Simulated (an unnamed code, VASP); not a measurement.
## One calculation of Y, two programs

```xyz
2
Lattice="3.5991 0.0000 0.0000 -1.7995 3.1169 0.0000 0.0000 0.0000 5.5816" Properties=species:S:1:pos:R:3 pbc="T T T"
Y     0.0000    0.0000    0.0000
Y     0.0000    2.0779    2.7908
```

Alike in both runs: functional PBEsol; k mesh 15 × 15 × 8; occupations gaussian, width 0.1 eV; no spin polarisation.

The unnamed code relaxed the structure, and its values are those at the end. VASP's run is a single point on that final structure, the one shown.

|  | VASP | unnamed code |
| --- | --- | --- |
| version | VASP 6.6.1 | unnamed code |
| potentials or method | VASP PAW PBE potentials, release 64 (Y_sv) | scalar-relativistic, plane waves, PAW |
| plane-wave cutoff (eV) | 520 | 420 |
| valence electrons in the cell | 22 | 22 |

VASP gave:

```
gap on the k mesh at the Fermi level (eV) : none
pressure (GPa)                            : -0.1
```

**Question.** Which values does the unnamed code return?

**Answer.** gap on the k mesh at the Fermi level (eV): none; pressure (GPa): 0.0.

VASP's potentials were made for PBE, not for PBEsol. A gap of «none» marks a metal or a gap that the smearing closes. The functional is the same, so the differences come from potentials, cutoffs and numerics.

Run times:

|  | unnamed code | VASP |
| --- | --- | --- |
| wall time | 30 s | not given |
| run on | 1 thread | 1 core |
| processor | Arm Neoverse V2 | Intel Xeon 8259CL |
| launch command | `dft run input.yaml --threads 1 --pin off --max-ram 2560MiB --backend cpu --events-out ev --progress --plain --runs-dir out` | `mpirun -np 1 vasp_std > vasp.out` |

Each time is that of a single run on a host shared with other jobs, which can slow it. The unnamed code's time covers its whole relaxation, of 5 steps. The unnamed code was a development build.
